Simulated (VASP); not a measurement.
# AlC3 (P6_3/mmc) in VASP: single point with PBE

Aim: the single point of AlC3 with PBE.

Program: VASP 6.6.1. These are calculated values, not measurements. Logs are shortened: lines on timing, memory, paths and dates and some standing lists are left out, and cuts for length are marked.

## 1. The cell of the first run

The structure is hexagonal, space group P6_3/mmc (No. 194). Conventional cell: a = 4.321 Å, b = 4.321 Å, c = 5.163 Å, α = 90.00°, β = 90.00°, γ = 120.00°. Al (site symmetry -6m2) has 11 C at 1.95 to 2.57 Å within 2.6 Å. C (site symmetry -6m2) has 3 Al at 2.49 Å and 14 C at 2.57 to 3.17 Å within 3.3 Å. C (site symmetry 3m) has 1 C at 1.27 Å within 1.7 Å.

## 2. Single point, PBE

Contents of INCAR:

```
SYSTEM = AlC3
PREC = Accurate ; ENCUT = 600
EDIFF = 1E-6 ; ISMEAR = 0
SIGMA = 0.1 ; LREAL = .False.
LASPH = .True. ; NELM = 120
ALGO = Normal ; ISIF = 2
LWAVE = .False. ; LCHARG = .True.
GGA = PE ; LELF = .True.
LVHAR = .True. ; NBANDS = 25
GGA_COMPAT = .False.
```

Contents of KPOINTS:

```
regular mesh
0
Gamma
  6 6 4
  0 0 0
```

Contents of POSCAR:

```
AlC3
1.0
    4.3211041722      0.0000000000      0.0000000000
   -2.1605520861      3.7421859855      0.0000000000
    0.0000000000      0.0000000000      5.1634385891
Al C
2 6
Direct
    0.3333333333      0.6666666667      0.2500000000
    0.6666666667      0.3333333333      0.7500000000
    0.0000000000      0.0000000000      0.2500000000
    0.0000000000      0.0000000000      0.7500000000
    0.3333333333      0.6666666667      0.6272982787
    0.6666666667      0.3333333333      0.1272982787
    0.3333333333      0.6666666667      0.8727017213
    0.6666666667      0.3333333333      0.3727017213
```

Potentials or basis: VASP PAW PBE potentials, release 64 (Al, C).

On the command line:

```
$ cat potpaw_PBE.64/Al/POTCAR potpaw_PBE.64/C/POTCAR > POTCAR
$ mpirun -np 1 vasp_std > vasp.out
```

OUTCAR:

```text
SYSTEM = AlC3
   PREC = Accurate
   ENCUT = 600
   EDIFF = 1E-6
   ISMEAR = 0
   LREAL = .False.
   LASPH = .True.
   NELM = 120
   ISIF = 2
   GGA = PE

 ion  position               nearest neighbor table
   1  0.333  0.667  0.250-   5 1.95   7 1.95   3 2.49   3 2.49   3 2.49   6 2.57   8 2.57   6 2.57
                             8 2.57   8 2.57   6 2.57
   2  0.667  0.333  0.750-   6 1.95   8 1.95   4 2.49   4 2.49   4 2.49   7 2.57   5 2.57   7 2.57
                             5 2.57   5 2.57   7 2.57
   3  0.000  0.000  0.250-   1 2.49   1 2.49   1 2.49
   4  0.000  0.000  0.750-   2 2.49   2 2.49   2 2.49
   5  0.333  0.667  0.627-   7 1.27   1 1.95   2 2.57   2 2.57   2 2.57
   6  0.667  0.333  0.127-   8 1.27   2 1.95   1 2.57   1 2.57   1 2.57
   7  0.333  0.667  0.873-   5 1.27   1 1.95   2 2.57   2 2.57   2 2.57
   8  0.667  0.333  0.373-   6 1.27   2 1.95   1 2.57   1 2.57   1 2.57

  LATTYP: Found a hexagonal cell.
 ALAT       =     4.3211041722
 C/A-ratio  =     1.1949349942

  Lattice vectors:

 A1 = (   4.3211041722,   0.0000000000,   0.0000000000)
 A2 = (  -2.1605520861,   3.7421859855,   0.0000000000)
 A3 = (   0.0000000000,   0.0000000000,   5.1634385891)

Analysis of symmetry for initial positions (statically):
=====================================================================
 Subroutine PRICEL returns:
 Original cell was already a primitive cell.

 Routine SETGRP: Setting up the symmetry group for a
 hexagonal supercell.

 Subroutine GETGRP returns: Found 24 space group operations
 (whereof 12 operations were pure point group operations)
 out of a pool of 24 trial point group operations.

The static configuration has the point symmetry D_3d.
 The point group associated with its full space group is D_6h.

Analysis of symmetry for dynamics (positions and initial velocities):
=====================================================================
 Subroutine PRICEL returns:
 Original cell was already a primitive cell.

 Routine SETGRP: Setting up the symmetry group for a
 hexagonal supercell.

 Subroutine GETGRP returns: Found 24 space group operations
 (whereof 12 operations were pure point group operations)
 out of a pool of 24 trial point group operations.

The dynamic configuration has the point symmetry D_3d.
 The point group associated with its full space group is D_6h.

 Subroutine INISYM returns: Found 24 space group operations
 (whereof 12 operations are pure point group operations),
 and found     1 'primitive' translations

----------------------------------------------------------------------------------------

                                     Primitive cell

  volume of cell :      83.4947

  direct lattice vectors                    reciprocal lattice vectors
     4.321104172  0.000000000  0.000000000     0.231422331  0.133611745  0.000000000
    -2.160552086  3.742185985  0.000000000     0.000000000  0.267223490  0.000000000
     0.000000000  0.000000000  5.163438589     0.000000000  0.000000000  0.193669390

  length of vectors
     4.321104172  4.321104172  5.163438589     0.267223490  0.267223490  0.193669390

  position of ions in fractional coordinates (direct lattice)
     0.333333333  0.666666667  0.250000000
     0.666666667  0.333333333  0.750000000
     0.000000000  0.000000000  0.250000000
     0.000000000  0.000000000  0.750000000
     0.333333333  0.666666667  0.627298279
     0.666666667  0.333333333  0.127298279
     0.333333333  0.666666667  0.872701721
     0.666666667  0.333333333  0.372701721

  ion indices of the primitive-cell ions
   primitive index   ion index
                 1           1
                 2           2
                 3           3
                 4           4
                 5           5
                 6           6
                 7           7
                 8           8

----------------------------------------------------------------------------------------

 KPOINTS: regular mesh

Automatic generation of k-mesh.
 Grid dimensions read from file:
 generate k-points for:    6    6    4

 Generating k-lattice:

  Cartesian coordinates                     Fractional coordinates (reciprocal lattice)
     0.038570388  0.022268624  0.000000000     0.166666667  0.000000000  0.000000000
     0.000000000  0.044537248  0.000000000     0.000000000  0.166666667  0.000000000
     0.000000000  0.000000000  0.048417347     0.000000000  0.000000000  0.250000000

  Length of vectors
     0.044537248  0.044537248  0.048417347

  Shift w.r.t. Gamma in fractional coordinates (k-lattice)
     0.000000000  0.000000000  0.000000000

 Subroutine IBZKPT returns following result:
 ===========================================

 Found     21 irreducible k-points:

 Following reciprocal coordinates:
            Coordinates               Weight
  0.000000  0.000000  0.000000      1.000000
  0.166667 -0.000000  0.000000      6.000000
  0.333333  0.000000  0.000000      6.000000
  0.500000  0.000000  0.000000      3.000000
  0.166667  0.166667  0.000000      6.000000
  0.333333  0.166667  0.000000     12.000000
[... 13 lines left out ...]
  0.333333  0.166667  0.500000     12.000000
  0.333333  0.333333  0.500000      2.000000
   k-points           NKPTS =     21   k-points in BZ     NKDIM =     21   number of bands    NBANDS=     25
   number of dos      NEDOS =    301   number of ions     NIONS =      8
   total plane-waves  NPLWV =  54432
   dimension x,y,z NGX =    36 NGY =   36 NGZ =   42
   dimension x,y,z NGXF=    72 NGYF=   72 NGZF=   84
   ions per type =               2   6
   NGX,Y,Z   is equivalent  to a cutoff of  13.85, 13.85, 13.52 a.u.
   NGXF,Y,Z  is equivalent  to a cutoff of  27.70, 27.70, 27.05 a.u.
 SYSTEM =  AlC3
   PREC   = accura    normal or accurate (medium, high low for compatibility)
   ISTART =      0    job   : 0-new  1-cont  2-samecut
   ICHARG =      2    charge: 1-file 2-atom 10-const
   ISPIN  =      1    spin polarized calculation?
   LNONCOLLINEAR =      F non collinear calculations
   LSORBIT =      F    spin-orbit coupling
   LASPH  =      T    aspherical Exc in radial PAW
   ENCUT  =  600.0 eV  44.10 Ry    6.64 a.u.   8.63  8.63 10.31*2*pi/ulx,y,z
   NELM   =    120;   NELMIN=  2; NELMDL= -5     # of ELM steps
   EDIFF  = 0.1E-05   stopping-criterion for ELM
   LREAL  =      F    real-space projection
   EDIFFG = 0.1E-04   stopping-criterion for IOM
   NSW    =      0    number of steps for IOM
   IBRION =     -1    ionic relax: 0-MD 1-quasi-New 2-CG
   NFREE  =      0    steps in history (QN), initial steepest desc. (CG)
   ISIF   =      2    stress and relaxation
   ISYM   =      2    0-nonsym 1-usesym 2-fastsym
   POTIM  = 0.5000    time-step for ionic-motion
   TEBEG  =    0.0;   TEEND  =   0.0 temperature during run
   PSTRESS=    0.0 pullay stress
   NELECT =      30.0000    total number of electrons
   NUPDOWN=      -1.0000    fix difference up-down
   EMIN   =  10.00;   EMAX   =-10.00  energy-range for DOS
   EFERMI =   0.00;   METHOD = LEGACY
   ISMEAR =     0;   SIGMA  =   0.10  broadening in eV -4-tet -1-fermi 0-gaus
   EFERMI_NEDOS =   21; number of points for ismear=-14 and -15
   IALGO  =     38    algorithm
   IMIX   =      4    mixing-type and parameters
     AMIX     =   0.40;   BMIX     =  1.00
     AMIX_MAG =   1.60;   BMIX_MAG =  1.00
  volume/ion in A,a.u.               =      10.44        70.43
  Fermi-wavevector in a.u.,A,eV,Ry     =   1.163846  2.199350 18.429604  1.354538
  Thomas-Fermi vector in A             =   2.300391
   LORBIT       =      0    0 simple, 1 ext, 2 COOP (PROOUT), +10 PAW based schemes
   GGA     = PE    functional components
   LHFCALC =     F    Hartree Fock is set to
   AEXX    =    0.0000 exact exchange contribution
   IVDW    =     0    specifies the selected vdW correction
   LEPSILON=     F    determine dielectric tensor
   LRPA    =     F    only Hartree local field effects (RPA)
 non-spin polarized calculation
 Gauss-broadening in eV      SIGMA  =   0.10
  energy-cutoff  :      600.00
  volume of cell :       83.49
 maximum number of plane-waves:      2805
 NGX is ok and might be reduce to    36
   NGX = 17   NGY = 17   NGZ = 21

 number of electron      30.0000000 magnetization

 Free energy of the ion-electron system (eV)
  ---------------------------------------------------
  ext. energy  EPLUGINS =         0.00000000
  ---------------------------------------------------
  free energy    TOTEN  =       -46.58536759 eV

  energy without entropy =      -46.57381259  energy(sigma->0) =      -46.57959009

 E-fermi :   5.9384     XC(G=0): -10.9147

 val. band max:        5.8730115402   @ k =   0.1667   0.1667   0.0000
 cond. band min:       5.9824421666   @ k =   0.3333   0.3333   0.5000
 fundamental gap:      0.1094306264
 Fermi energy:         5.9384155129

 k-point     1 :       0.0000    0.0000    0.0000
  band No.  band energies     occupation
      1     -10.5124      2.00000
      2      -9.1036      2.00000
      3      -3.5885      2.00000
      4      -3.4529      2.00000
      5      -1.7980      2.00000
      6       0.1307      2.00000
[... 17 lines left out ...]
     24      12.2371      0.00000
     25      13.6302      0.00000

 k-point     2 :       0.1667   -0.0000    0.0000
  band No.  band energies     occupation
      1     -10.3701      2.00000
      2      -9.1070      2.00000
      3      -3.8946      2.00000
      4      -3.2611      2.00000
      5      -2.1951      2.00000
      6      -0.3605      2.00000
[... 17 lines left out ...]
     24      12.6359      0.00000
     25      13.0304      0.00000
[... 502 lines left out ...]
     24      10.8986      0.00000
     25      14.7597      0.00000

 k-point    21 :       0.3333    0.3333    0.5000
  band No.  band energies     occupation
      1      -9.4019      2.00000
      2      -9.4019      2.00000
      3      -3.9718      2.00000
      4      -3.9718      2.00000
      5      -3.4380      2.00000
      6      -3.4380      2.00000
[... 17 lines left out ...]
     24      10.5106      0.00000
     25      15.5598      0.00000

------------------------ aborting loop because EDIFF is reached ----------------------------------------

  FORCE on cell =-STRESS in cart. coord.  units (eV):
  Direction    XX          YY          ZZ          XY          YZ          ZX
  --------------------------------------------------------------------------------------
  -------------------------------------------------------------------------------------
  Total        0.0928212      0.0928212      0.1689166      0.0000000     -0.0000000      0.0000000
  in kB        1.7811418      1.7811418      3.2413349      0.0000000     -0.0000000      0.0000000
  external PRESSURE =       2.2678728 kB  Pullay stress =       0.0000000 kB

 VOLUME and BASIS-vectors are now :
 -----------------------------------------------------------------------------
  energy-cutoff  :      600.00
  volume of cell :       83.49
      direct lattice vectors                 reciprocal lattice vectors
     4.321104172  0.000000000  0.000000000     0.231422331  0.133611745  0.000000000
    -2.160552086  3.742185985  0.000000000     0.000000000  0.267223490  0.000000000
     0.000000000  0.000000000  5.163438589     0.000000000  0.000000000  0.193669390

 POSITION                                       TOTAL-FORCE (eV/Angst)
 -----------------------------------------------------------------------------------
     -0.00000      2.49479      1.29086        -0.000000     -0.000000      0.000000
      2.16055      1.24740      3.87258        -0.000000     -0.000000      0.000000
      0.00000      0.00000      1.29086         0.000000     -0.000000      0.000000
      0.00000      0.00000      3.87258        -0.000000     -0.000000      0.000000
     -0.00000      2.49479      3.23902         0.000000      0.000000     -0.100228
      2.16055      1.24740      0.65730         0.000000     -0.000000     -0.100228
     -0.00000      2.49479      4.50614        -0.000000     -0.000000      0.100228
      2.16055      1.24740      1.92442        -0.000000      0.000000      0.100228
 -----------------------------------------------------------------------------------
    total drift:                               -0.000000      0.000000     -0.000000

  FREE ENERGIE OF THE ION-ELECTRON SYSTEM (eV)
  ---------------------------------------------------
  free  energy   TOTEN  =       -46.5853675897 eV

  energy  without entropy=      -46.5738125850  energy(sigma->0) =      -46.57959009
```

Wall time 52 s (1 thread of Intel Xeon 8481C, shared host); peak memory 0.23 GiB.

Results:

```
Free energy            : -46.5854 eV
Pressure               : 0.2 GPa
Largest force          : 0.100 eV/Å
Band gap on the k mesh : zero (bands 15 and 16 overlap by 2.02 eV)
```

Forces on the atoms (eV/Å):
```
Al   0.000  0.000  0.000
Al   0.000  0.000  0.000
C    0.000  0.000  0.000
C    0.000  0.000  0.000
C    0.000  0.000 -0.100
C    0.000  0.000 -0.100
C    0.000  0.000  0.100
C    0.000  0.000  0.100
```

The gap in the log of VASP goes by the Fermi energy; the results here count the filled bands.